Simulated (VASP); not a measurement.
# Ta7Ti in VASP: a series of runs, part 2 of 2

VASP 6.6.1. The steps go on from the part before.

## 3. Single point, PBE

This run uses another cell than the first one, of 18.08 Å³/atom.

INCAR

```
SYSTEM = Ta7Ti
PREC = Accurate
ENCUT = 500
EDIFF = 1E-6
ISMEAR = 0
SIGMA = 0.2
LREAL = .False.
LASPH = .True.
NELM = 120
ALGO = Normal
ISIF = 2
LWAVE = .False.
LCHARG = .False.
GGA = PE
NBANDS = 54
GGA_COMPAT = .False.
```

KPOINTS

```
regular mesh
0
Gamma
  4 4 4
  0 0 0
```

POSCAR

```
Ta7Ti
1.0
   -3.3067070929      3.3067070929      3.3067070929
    3.3067070929     -3.3067070929      3.3067070929
    3.3067070929      3.3067070929     -3.3067070929
Ti Ta
1 7
Direct
    0.0000000000      0.0000000000      0.0000000000
    0.0000000000      0.5000000000      0.5000000000
    0.5000000000      0.0000000000      0.5000000000
    0.5000000000      0.5000000000      0.0000000000
    0.4993757826      0.4993757826      0.4993757826
    0.0000000000      0.0000000000      0.5006242174
    0.0000000000      0.5006242174      0.0000000000
    0.5006242174      0.0000000000      0.0000000000
```

Potentials or basis: VASP PAW PBE potentials, release 64 (Ti_sv, Ta_pv).

On the command line:

```sh
$ cat potpaw_PBE.64/Ti_sv/POTCAR potpaw_PBE.64/Ta_pv/POTCAR > POTCAR
$ mpirun -np 1 vasp_std > vasp.out
```

OUTCAR:

```text
SYSTEM = Ta7Ti
   PREC = Accurate
   ENCUT = 500
   EDIFF = 1E-6
   ISMEAR = 0
   LREAL = .False.
   LASPH = .True.
   NELM = 120
   ISIF = 2
   GGA = PE

 ion  position               nearest neighbor table
   1  0.000  0.000  0.000-   5 2.86   6 2.86   7 2.86   8 2.86   7 2.87   6 2.87   8 2.87   5 2.87

   2  0.000  0.500  0.500-   5 2.86   6 2.86   7 2.86   8 2.86   8 2.86   6 2.86   7 2.86   5 2.86
                             4 3.31   3 3.31   4 3.31   3 3.31
   3  0.500  0.000  0.500-   5 2.86   6 2.86   8 2.86   7 2.86   7 2.86   5 2.86   6 2.86   8 2.86
                             4 3.31   4 3.31   2 3.31   2 3.31
   4  0.500  0.500  0.000-   5 2.86   7 2.86   8 2.86   6 2.86   5 2.86   8 2.86   7 2.86   6 2.86
                             3 3.31   3 3.31   2 3.31   2 3.31
   5  0.499  0.499  0.499-   1 2.86   2 2.86   3 2.86   4 2.86   4 2.86   3 2.86   2 2.86   1 2.87
                             7 3.31   6 3.31   8 3.31   6 3.31   7 3.31   8 3.31
   6  0.000  0.000  0.501-   1 2.86   4 2.86   2 2.86   3 2.86   3 2.86   2 2.86   4 2.86   1 2.87
                             7 3.31   8 3.31   7 3.31   5 3.31   5 3.31   8 3.31
   7  0.000  0.501  0.000-   1 2.86   3 2.86   2 2.86   4 2.86   3 2.86   4 2.86   2 2.86   1 2.87
                             6 3.31   6 3.31   8 3.31   5 3.31   5 3.31   8 3.31
   8  0.501  0.000  0.000-   1 2.86   2 2.86   3 2.86   4 2.86   2 2.86   4 2.86   3 2.86   1 2.87
                             6 3.31   5 3.31   5 3.31   6 3.31   7 3.31   7 3.31

  LATTYP: Found a body centered cubic cell.
 ALAT       =     6.6134141858

  Lattice vectors:

 A1 = (  -3.3067070929,   3.3067070929,   3.3067070929)
 A2 = (   3.3067070929,  -3.3067070929,   3.3067070929)
 A3 = (   3.3067070929,   3.3067070929,  -3.3067070929)

Analysis of symmetry for initial positions (statically):
=====================================================================
 Subroutine PRICEL returns:
 Original cell was already a primitive cell.

 Routine SETGRP: Setting up the symmetry group for a
 body centered cubic supercell.

 Subroutine GETGRP returns: Found 24 space group operations
 (whereof 24 operations were pure point group operations)
[... 139 lines left out ...]
   IVDW    =     0    specifies the selected vdW correction
   LEPSILON=     F    determine dielectric tensor
   LRPA    =     F    only Hartree local field effects (RPA)
 non-spin polarized calculation
 Gauss-broadening in eV      SIGMA  =   0.20
  energy-cutoff  :      500.00
  volume of cell :      144.63
 maximum number of plane-waves:      3700
 NGX is ok and might be reduce to    42

 number of electron      89.0000013 magnetization

 Free energy of the ion-electron system (eV)
  ---------------------------------------------------
  ext. energy  EPLUGINS =         0.00000000
  ---------------------------------------------------
  free energy    TOTEN  =       -90.58270031 eV

  energy without entropy =      -90.36312218  energy(sigma->0) =      -90.47291124

 E-fermi :   5.7722     XC(G=0): -12.4412

 val. band max:        5.7526716788   @ k =   0.2500   0.2500   0.0000
 cond. band min:       5.8069507536   @ k =   0.2500   0.2500   0.0000
 fundamental gap:      0.0542790749
 Fermi energy:         5.7721817551

 k-point     1 :       0.0000    0.0000    0.0000
  band No.  band energies     occupation
      1     -50.5415      2.00000
      2     -28.5102      2.00000
      3     -28.5102      2.00000
      4     -28.5102      2.00000
      5     -28.3867      2.00000
      6     -28.3867      2.00000
[... 445 lines left out ...]
     53       7.0322      0.00000
     54       7.0322      0.00000

------------------------ aborting loop because EDIFF is reached ----------------------------------------

  FORCE on cell =-STRESS in cart. coord.  units (eV):
  Direction    XX          YY          ZZ          XY          YZ          ZX
  --------------------------------------------------------------------------------------
  -------------------------------------------------------------------------------------
  Total       -0.5410663     -0.5410663     -0.5410663      0.0000000     -0.0000000      0.0000000
  in kB       -5.9939609     -5.9939609     -5.9939609      0.0000000     -0.0000000      0.0000000
  external PRESSURE =      -5.9939609 kB  Pullay stress =       0.0000000 kB

 VOLUME and BASIS-vectors are now :
 -----------------------------------------------------------------------------
  energy-cutoff  :      500.00
  volume of cell :      144.63
      direct lattice vectors                 reciprocal lattice vectors
    -3.306707093  3.306707093  3.306707093     0.000000000  0.151207829  0.151207829
     3.306707093 -3.306707093  3.306707093     0.151207829  0.000000000  0.151207829
     3.306707093  3.306707093 -3.306707093     0.151207829  0.151207829  0.000000000

 POSITION                                       TOTAL-FORCE (eV/Angst)
 -----------------------------------------------------------------------------------
      0.00000      0.00000      0.00000         0.000000      0.000000     -0.000000
      3.30671      0.00000      0.00000         0.000000      0.000000     -0.000000
      0.00000      3.30671      0.00000         0.000000      0.000000     -0.000000
      0.00000      0.00000      3.30671         0.000000      0.000000     -0.000000
      1.65129      1.65129      1.65129         0.024030      0.024030      0.024030
      1.65542      1.65542     -1.65542        -0.024030     -0.024030      0.024030
      1.65542     -1.65542      1.65542        -0.024030      0.024030     -0.024030
     -1.65542      1.65542      1.65542         0.024030     -0.024030     -0.024030
 -----------------------------------------------------------------------------------
    total drift:                                0.000000      0.000000      0.000001

  FREE ENERGIE OF THE ION-ELECTRON SYSTEM (eV)
  ---------------------------------------------------
  free  energy   TOTEN  =       -90.5827003091 eV

  energy  without entropy=      -90.3631221782  energy(sigma->0) =      -90.47291124
```

OSZICAR:

```text
N       E                     dE             d eps       ncg     rms          rms(c)
DAV:   1     0.994630200612E+03    0.99463E+03   -0.47443E+04   864   0.172E+03
DAV:   2    -0.284302622597E+02   -0.10231E+04   -0.10036E+04   876   0.529E+02
DAV:   3    -0.921691291307E+02   -0.63739E+02   -0.60973E+02  1250   0.112E+02
DAV:   4    -0.952807233059E+02   -0.31116E+01   -0.29995E+01  1104   0.205E+01
DAV:   5    -0.953906399173E+02   -0.10992E+00   -0.10936E+00  1136   0.367E+00    0.363E+01
DAV:   6    -0.953589916537E+02    0.31648E-01   -0.49038E+01  1184   0.258E+01    0.255E+01
DAV:   7    -0.920209873017E+02    0.33380E+01   -0.54317E+01  1186   0.345E+01    0.162E+01
DAV:   8    -0.912187966995E+02    0.80219E+00   -0.81039E+00  1046   0.109E+01    0.552E+00
DAV:   9    -0.907594101804E+02    0.45939E+00   -0.72711E-01  1200   0.392E+00    0.312E+00
DAV:  10    -0.905926542923E+02    0.16676E+00   -0.40820E-01  1248   0.263E+00    0.965E-01
DAV:  11    -0.905854572403E+02    0.71971E-02   -0.14354E-01  1256   0.179E+00    0.599E-01
DAV:  12    -0.905833070704E+02    0.21502E-02   -0.13488E-02  1042   0.724E-01    0.331E-01
DAV:  13    -0.905837652903E+02   -0.45822E-03   -0.68863E-04  1100   0.128E-01    0.294E-01
DAV:  14    -0.905826979151E+02    0.10674E-02   -0.38702E-03  1130   0.346E-01    0.366E-02
DAV:  15    -0.905827101252E+02   -0.12210E-04   -0.30404E-04  1212   0.839E-02    0.273E-02
DAV:  16    -0.905827007551E+02    0.93700E-05   -0.66197E-05  1170   0.466E-02    0.827E-03
DAV:  17    -0.905827003091E+02    0.44607E-06   -0.30011E-06   874   0.938E-03
   1 F= -.90582700E+02 E0= -.90472911E+02  d E =-.219578E+00
```

stdout:

```text
POSCAR found type information on POSCAR TiTa
 POSCAR found :  2 types and       8 ions
 scaLAPACK will be used
 LDA part: xc-table for (Slater+PW92), standard interpolation
 POSCAR, INCAR and KPOINTS ok, starting setup
 FFT: planning ... GRIDC
 FFT: planning ... GRID_SOFT
 FFT: planning ... GRID
 WAVECAR not read
 entering main loop
```

It took 2.4 min on 1 thread of Intel Xeon (Emerald Rapids), shared host; peak memory 0.27 GiB.

Results:

```
Free energy            : -90.5827 eV
Pressure               : -0.6 GPa
Largest force          : 0.042 eV/Å
Band gap on the k mesh : zero (an odd number of electrons rules out a gap without spin polarisation)
```

Forces on the atoms (eV/Å):
```
Ti   0.000  0.000  0.000
Ta   0.000  0.000  0.000
Ta   0.000  0.000  0.000
Ta   0.000  0.000  0.000
Ta   0.024  0.024  0.024
Ta  -0.024 -0.024  0.024
Ta  -0.024  0.024 -0.024
Ta   0.024 -0.024 -0.024
```

Caveat: spin-orbit coupling is left out, which moves the levels of the heavy elements.

The gap in the log of VASP goes by the Fermi energy; the results here count the filled bands.